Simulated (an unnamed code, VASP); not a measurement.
## Two plane-wave programs on Mg3BiSb

INCAR

```
SYSTEM = Mg3BiSb
PREC = Accurate
ENCUT = 600
EDIFF = 1E-7
ISMEAR = 0
SIGMA = 0.1
LREAL = .False.
LASPH = .True.
NELM = 60
ALGO = Normal
ISIF = 3
LWAVE = .False.
LCHARG = .False.
GGA = PE
IBRION = 2
NSW = 90
EDIFFG = -0.04
```

File KPOINTS:

```
Automatic mesh
0
Gamma
  4 4 4
  0 0 0
```

POSCAR

```
Mg3BiSb
1.0
    5.1318935807      0.0000000000      0.0000000000
    0.0000000000      5.1318935807      0.0000000000
    0.0000000000      0.0000000000      5.1318935807
Mg Sb Bi
3 1 1
Direct
    0.0000000000      0.5000000000      0.5000000000
    0.5000000000      0.0000000000      0.5000000000
    0.5000000000      0.5000000000      0.0000000000
    0.5000000000      0.5000000000      0.5000000000
    0.0000000000      0.0000000000      0.0000000000
```

Input for the unnamed code:

```yaml
crystal:
  lattice:
    - [5.1318935807, 0.0, 0.0]
    - [0.0, 5.1318935807, 0.0]
    - [0.0, 0.0, 5.1318935807]
  atoms:
    - { symbol: Mg, position: [0.0, 0.5, 0.5] }
    - { symbol: Mg, position: [0.5, 0.0, 0.5] }
    - { symbol: Mg, position: [0.5, 0.5, 0.0] }
    - { symbol: Sb, position: [0.5, 0.5, 0.5] }
    - { symbol: Bi, position: [0.0, 0.0, 0.0] }
basis:
  ecutwfc: 420
kpoints:
  mp_grid: { grid: [4, 4, 4] }
hamiltonian:
  xc: pbe
scf:
  occupations: { method: gaussian, width: 0.1 }
  lower_state_search: "off"
output:
  forces: true
  stress: true
  eigenvalues: true
relax:
  adjacent_minimum: "off"
  f_tol: 0.04
  max_steps: 70
  cell: { stress_tol: 0.4 }
```

Alike in both runs: task relaxation of cell and atoms; functional PBE; k mesh 4 × 4 × 4; occupations gaussian, width 0.1 eV; no spin polarisation.

|  | VASP | unnamed code |
| --- | --- | --- |
| version | VASP 6.6.1 | unnamed code |
| potentials or method | VASP PAW PBE potentials, release 64 (Mg, Sb, Bi_d) | scalar-relativistic, plane waves, PAW |
| plane-wave cutoff (eV) | 600 | 420 |
| valence electrons in the cell | 26 | 60 |

VASP gave:

* gap on the k mesh at the Fermi level, each at its own relaxed structure (eV): none
* relaxed volume (Å³/atom): 30.54
* relaxed length of the cell vector where the two differ most in proportion (Å): 5.345

**Question.** Which values does the unnamed code return?

**Answer.** gap on the k mesh at the Fermi level, each at its own relaxed structure (eV): none; relaxed volume (Å³/atom): 30.39; relaxed length of the cell vector where the two differ most in proportion (Å): 5.336.

A gap of «none» marks a metal or a gap that the smearing closes. VASP's potentials hold 26 valence electrons a cell and the unnamed code's 60, so a difference there can come from the potentials and not from the codes.

Spin-orbit coupling is off throughout.

Run times:

|  | unnamed code | VASP |
| --- | --- | --- |
| wall time | 11 s | not given |
| run on | 1 thread | 1 core |
| processor | Arm Neoverse V2 | Intel Xeon Platinum 8259CL (Skylake/Cascade Lake) |
| launch command | `dft run input.yaml --threads 1 --pin off --max-ram 2560MiB --backend cpu --events-out ev --progress --plain --runs-dir out` | `mpirun -np 1 vasp_std > vasp.out` |

Each time is that of a single run on a shared host, so it is rough. The unnamed code's time covers its whole relaxation, of 4 steps. The unnamed code was a development build. These times show the scale of the cost.
